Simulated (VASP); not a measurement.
# Si (Fd-3m) in VASP: single point with PBE

Aim: the single point of Si with PBE.

Everything below comes from runs of VASP 6.6.1. Logs are shortened: lines on timing, memory, paths and dates and some standing lists are left out, and cuts for length are marked.

## (1) The cell of the first run

It takes space group Fd-3m (No. 227, cubic). The conventional cell has a = 5.470 Å, b = 5.470 Å, c = 5.470 Å, α = 90.00°, β = 90.00°, γ = 90.00°. Within 3.1 Å of Si (site symmetry -43m) lie 4 Si at 2.37 Å.

## (2) Single point, PBE

Input file INCAR:

```
PREC = Accurate
ENCUT = 500
EDIFF = 1E-6
ISMEAR = 0
SIGMA = 0.05
LREAL = F
LASPH = T
NELM = 120
ALGO = Normal
ISIF = 2
LWAVE = F
LCHARG = F
GGA = PE
NBANDS = 11
GGA_COMPAT = F
```

Input file KPOINTS:

```
regular mesh
0
Gamma
  10 10 10
```

Input file POSCAR:

```
Si
1.0
    0.0000000000      2.7348811941      2.7348811941
    2.7348811941      0.0000000000      2.7348811941
    2.7348811941      2.7348811941      0.0000000000
Si
2
Direct
    0.5000000000      0.5000000000      0.5000000000
    0.7500000000      0.7500000000      0.7500000000
```

Potentials or basis: VASP PAW PBE potentials, release 64 (Si).

The run is started by

```sh
cat potpaw_PBE.64/Si/POTCAR > POTCAR
mpirun -np 1 vasp_std > vasp.out
```

OUTCAR:

```text
PREC = Accurate
   ENCUT = 500
   EDIFF = 1E-6
   ISMEAR = 0
   LREAL = F
   LASPH = T
   NELM = 120
   ISIF = 2
   GGA = PE

 ion  position               nearest neighbor table
   1  0.500  0.500  0.500-   2 2.37   2 2.37   2 2.37   2 2.37
   2  0.750  0.750  0.750-   1 2.37   1 2.37   1 2.37   1 2.37

  LATTYP: Found a face centered cubic cell.
 ALAT       =     5.4697623882

  Lattice vectors:

 A1 = (   0.0000000000,   2.7348811941,   2.7348811941)
 A2 = (   2.7348811941,   0.0000000000,   2.7348811941)
 A3 = (   2.7348811941,   2.7348811941,   0.0000000000)

Analysis of symmetry for initial positions (statically):
=====================================================================
 Subroutine PRICEL returns:
 Original cell was already a primitive cell.

 Routine SETGRP: Setting up the symmetry group for a
 face centered cubic supercell.

 Subroutine GETGRP returns: Found 48 space group operations
 (whereof 24 operations were pure point group operations)
 out of a pool of 48 trial point group operations.

The static configuration has the point symmetry T_d .
 The point group associated with its full space group is O_h .

Analysis of symmetry for dynamics (positions and initial velocities):
=====================================================================
 Subroutine PRICEL returns:
 Original cell was already a primitive cell.

 Routine SETGRP: Setting up the symmetry group for a
 face centered cubic supercell.

 Subroutine GETGRP returns: Found 48 space group operations
 (whereof 24 operations were pure point group operations)
 out of a pool of 48 trial point group operations.

The dynamic configuration has the point symmetry T_d .
 The point group associated with its full space group is O_h .

 Subroutine INISYM returns: Found 48 space group operations
 (whereof 24 operations are pure point group operations),
 and found     1 'primitive' translations

----------------------------------------------------------------------------------------

                                     Primitive cell

  volume of cell :      40.9115

  direct lattice vectors                    reciprocal lattice vectors
     0.000000000  2.734881194  2.734881194    -0.182823298  0.182823298  0.182823298
     2.734881194  0.000000000  2.734881194     0.182823298 -0.182823298  0.182823298
     2.734881194  2.734881194  0.000000000     0.182823298  0.182823298 -0.182823298

  length of vectors
     3.867706076  3.867706076  3.867706076     0.316659241  0.316659241  0.316659241

  position of ions in fractional coordinates (direct lattice)
     0.500000000  0.500000000  0.500000000
     0.750000000  0.750000000  0.750000000

  ion indices of the primitive-cell ions
   primitive index   ion index
                 1           1
                 2           2

----------------------------------------------------------------------------------------

 KPOINTS: regular mesh

Automatic generation of k-mesh.
 Grid dimensions read from file:
 generate k-points for:   10   10   10

 Generating k-lattice:

  Cartesian coordinates                     Fractional coordinates (reciprocal lattice)
    -0.018282330  0.018282330  0.018282330     0.100000000  0.000000000  0.000000000
     0.018282330 -0.018282330  0.018282330     0.000000000  0.100000000  0.000000000
     0.018282330  0.018282330 -0.018282330     0.000000000  0.000000000  0.100000000

  Length of vectors
     0.031665924  0.031665924  0.031665924

  Shift w.r.t. Gamma in fractional coordinates (k-lattice)
     0.000000000  0.000000000  0.000000000

 Subroutine IBZKPT returns following result:
 ===========================================

 Found     47 irreducible k-points:

 Following reciprocal coordinates:
            Coordinates               Weight
  0.000000  0.000000  0.000000      1.000000
  0.100000  0.000000  0.000000      8.000000
  0.200000  0.000000  0.000000      8.000000
  0.300000  0.000000  0.000000      8.000000
  0.400000  0.000000  0.000000      8.000000
  0.500000  0.000000  0.000000      4.000000
[... 16 lines left out ...]
  0.300000  0.300000  0.000000      6.000000
  0.400000  0.300000  0.000000     24.000000
 [... further k-points ...]
   k-points           NKPTS =     47   k-points in BZ     NKDIM =     47   number of bands    NBANDS=     11
   number of dos      NEDOS =    301   number of ions     NIONS =      2
   total plane-waves  NPLWV =  21952
   dimension x,y,z NGX =    28 NGY =   28 NGZ =   28
   dimension x,y,z NGXF=    56 NGYF=   56 NGZF=   56
   ions per type =               2
   NGX,Y,Z   is equivalent  to a cutoff of  12.04, 12.04, 12.04 a.u.
   NGXF,Y,Z  is equivalent  to a cutoff of  24.07, 24.07, 24.07 a.u.
 SYSTEM =  unknown system
   PREC   = accura    normal or accurate (medium, high low for compatibility)
   ISTART =      0    job   : 0-new  1-cont  2-samecut
   ICHARG =      2    charge: 1-file 2-atom 10-const
   ISPIN  =      1    spin polarized calculation?
   LNONCOLLINEAR =      F non collinear calculations
   LSORBIT =      F    spin-orbit coupling
   LASPH  =      T    aspherical Exc in radial PAW
   ENCUT  =  500.0 eV  36.75 Ry    6.06 a.u.   7.05  7.05  7.05*2*pi/ulx,y,z
   NELM   =    120;   NELMIN=  2; NELMDL= -5     # of ELM steps
   EDIFF  = 0.1E-05   stopping-criterion for ELM
   LREAL  =      F    real-space projection
   EDIFFG = 0.1E-04   stopping-criterion for IOM
   NSW    =      0    number of steps for IOM
   IBRION =     -1    ionic relax: 0-MD 1-quasi-New 2-CG
   NFREE  =      0    steps in history (QN), initial steepest desc. (CG)
   ISIF   =      2    stress and relaxation
   ISYM   =      2    0-nonsym 1-usesym 2-fastsym
   POTIM  = 0.5000    time-step for ionic-motion
   TEBEG  =    0.0;   TEEND  =   0.0 temperature during run
   PSTRESS=    0.0 pullay stress
   NELECT =       8.0000    total number of electrons
   NUPDOWN=      -1.0000    fix difference up-down
   EMIN   =  10.00;   EMAX   =-10.00  energy-range for DOS
   EFERMI =   0.00;   METHOD = LEGACY
   ISMEAR =     0;   SIGMA  =   0.05  broadening in eV -4-tet -1-fermi 0-gaus
   EFERMI_NEDOS =   21; number of points for ismear=-14 and -15
   IALGO  =     38    algorithm
   IMIX   =      4    mixing-type and parameters
     AMIX     =   0.40;   BMIX     =  1.00
     AMIX_MAG =   1.60;   BMIX_MAG =  1.00
  volume/ion in A,a.u.               =      20.46       138.04
  Fermi-wavevector in a.u.,A,eV,Ry     =   0.950218  1.795651 12.284882  0.902913
  Thomas-Fermi vector in A             =   2.078574
   LORBIT       =      0    0 simple, 1 ext, 2 COOP (PROOUT), +10 PAW based schemes
   GGA     = PE    functional components
   LHFCALC =     F    Hartree Fock is set to
   AEXX    =    0.0000 exact exchange contribution
   IVDW    =     0    specifies the selected vdW correction
   LEPSILON=     F    determine dielectric tensor
   LRPA    =     F    only Hartree local field effects (RPA)
 non-spin polarized calculation
 Gauss-broadening in eV      SIGMA  =   0.05
  energy-cutoff  :      500.00
  volume of cell :       40.91
 maximum number of plane-waves:      1056
   NGX = 15   NGY = 15   NGZ = 15

 number of electron       8.0000000 magnetization

 Free energy of the ion-electron system (eV)
  ---------------------------------------------------
  ext. energy  EPLUGINS =         0.00000000
  ---------------------------------------------------
  free energy    TOTEN  =       -10.84918527 eV

  energy without entropy =      -10.84918527  energy(sigma->0) =      -10.84918527

 E-fermi :   5.8958     XC(G=0):  -9.3252

 val. band max:        5.6103421393   @ k =   0.0000   0.0000   0.0000
 cond. band min:       6.2291604593   @ k =   0.4000   0.4000   0.0000
 fundamental gap:      0.6188183200
 Fermi energy:         5.8957843973

 k-point     1 :       0.0000    0.0000    0.0000
  band No.  band energies     occupation
      1      -6.2005      2.00000
      2       5.6103      2.00000
      3       5.6103      2.00000
      4       5.6103      2.00000
      5       8.1671      0.00000
      6       8.1671      0.00000
      7       8.1671      0.00000
      8       8.7377      0.00000
      9      13.3193      0.00000
     10      13.3193      0.00000
     11      13.4853      0.00000

 k-point     2 :       0.1000    0.0000    0.0000
  band No.  band energies     occupation
      1      -6.0719      2.00000
      2       4.4683      2.00000
      3       5.4167      2.00000
      4       5.4167      2.00000
      5       8.1316      0.00000
      6       8.4527      0.00000
      7       8.4527      0.00000
      8       9.7093      0.00000
      9      12.9698      0.00000
     10      12.9698      0.00000
     11      14.0148      0.00000

 k-point     3 :       0.2000    0.0000    0.0000
  band No.  band energies     occupation
      1      -5.6927      2.00000
      2       2.6291      2.00000
      3       5.0431      2.00000
      4       5.0431      2.00000
      5       7.7610      0.00000
      6       8.9544      0.00000
      7       8.9544      0.00000
      8      11.4840      0.00000
      9      12.6591      0.00000
     10      12.6591      0.00000
     11      14.6841      0.00000

 k-point     4 :       0.3000    0.0000    0.0000
  band No.  band energies     occupation
      1      -5.0897      2.00000
      2       0.8719      2.00000
      3       4.7132      2.00000
      4       4.7132      2.00000
      5       7.3973      0.00000
      6       9.1352      0.00000
      7       9.1352      0.00000
      8      13.1069      0.00000
      9      13.1843      0.00000
     10      13.1843      0.00000
     11      14.4305      0.00000
[... 239 lines left out ...]
 k-point    22 :      -0.2000    0.2000    0.0000
  band No.  band energies     occupation
      1      -4.8776      2.00000
      2       1.1645      2.00000
      3       2.6788      2.00000
      4       4.7797      2.00000
      5       8.4601      0.00000
      6       9.5752      0.00000
      7       9.8787      0.00000
      8      11.2648      0.00000
      9      11.7424      0.00000
     10      16.2095      0.00000
     11      16.2297      0.00000

 k-point    23 :       0.3000    0.3000    0.0000
  band No.  band energies     occupation
      1      -4.6798      2.00000
      2       1.2065      2.00000
      3       3.4294      2.00000
      4       3.4294      2.00000
      5       6.5005      0.00000
      6       8.0472      0.00000
      7      12.1794      0.00000
      8      12.1794      0.00000
      9      14.5119      0.00000
     10      15.0328      0.00000
     11      17.9241      0.00000

 k-point    24 :       0.4000    0.3000    0.0000
  band No.  band energies     occupation
      1      -4.0789      2.00000
      2       0.2184      2.00000
      3       2.8186      2.00000
      4       3.2279      2.00000
      5       6.6879      0.00000
      6       7.8766      0.00000
      7      12.4628      0.00000
      8      12.6041      0.00000
      9      16.0179      0.00000
     10      16.1454      0.00000
     11      17.6275      0.00000

 [... further k-points ...]
[... 5 lines left out ...]
  --------------------------------------------------------------------------------------
  -------------------------------------------------------------------------------------
  Total       -0.0137668     -0.0137668     -0.0137668      0.0000000      0.0000000      0.0000000
  in kB       -0.5391362     -0.5391362     -0.5391362      0.0000000      0.0000000      0.0000000
  external PRESSURE =      -0.5391362 kB  Pullay stress =       0.0000000 kB

 VOLUME and BASIS-vectors are now :
 -----------------------------------------------------------------------------
  energy-cutoff  :      500.00
  volume of cell :       40.91
      direct lattice vectors                 reciprocal lattice vectors
     0.000000000  2.734881194  2.734881194    -0.182823298  0.182823298  0.182823298
     2.734881194  0.000000000  2.734881194     0.182823298 -0.182823298  0.182823298
     2.734881194  2.734881194  0.000000000     0.182823298  0.182823298 -0.182823298

 POSITION                                       TOTAL-FORCE (eV/Angst)
 -----------------------------------------------------------------------------------
      2.73488      2.73488      2.73488        -0.000000     -0.000000     -0.000000
      4.10232      4.10232      4.10232         0.000000      0.000000      0.000000
 -----------------------------------------------------------------------------------
    total drift:                                0.000000      0.000000     -0.000000

  FREE ENERGIE OF THE ION-ELECTRON SYSTEM (eV)
  ---------------------------------------------------
  free  energy   TOTEN  =       -10.8491852672 eV

  energy  without entropy=      -10.8491852672  energy(sigma->0) =      -10.84918527
```

Wall time 11 s (1 thread of AMD EPYC 7R13 (Zen 3), shared host); peak memory 0.12 GiB.

What came out:

| Item | Value |
| --- | --- |
| Free energy | -10.8492 eV |
| Pressure | -0.1 GPa |
| Band gap on the k mesh | 0.62 eV (least direct gap 2.56 eV) |

Levels at points of the mesh, in eV from the valence-band top:
```
           k point  band 2  band 3  band 4  band 5  band 6  band 7
(0.00, 0.00, 0.00)    0.00    0.00    0.00    2.56    2.56    2.56
(0.50, 0.00, 0.00)   -6.87   -1.18   -1.18    1.46    3.35    3.35
(0.50, 0.50, 0.00)   -7.74   -2.79   -2.79    0.75    0.75    9.93
```
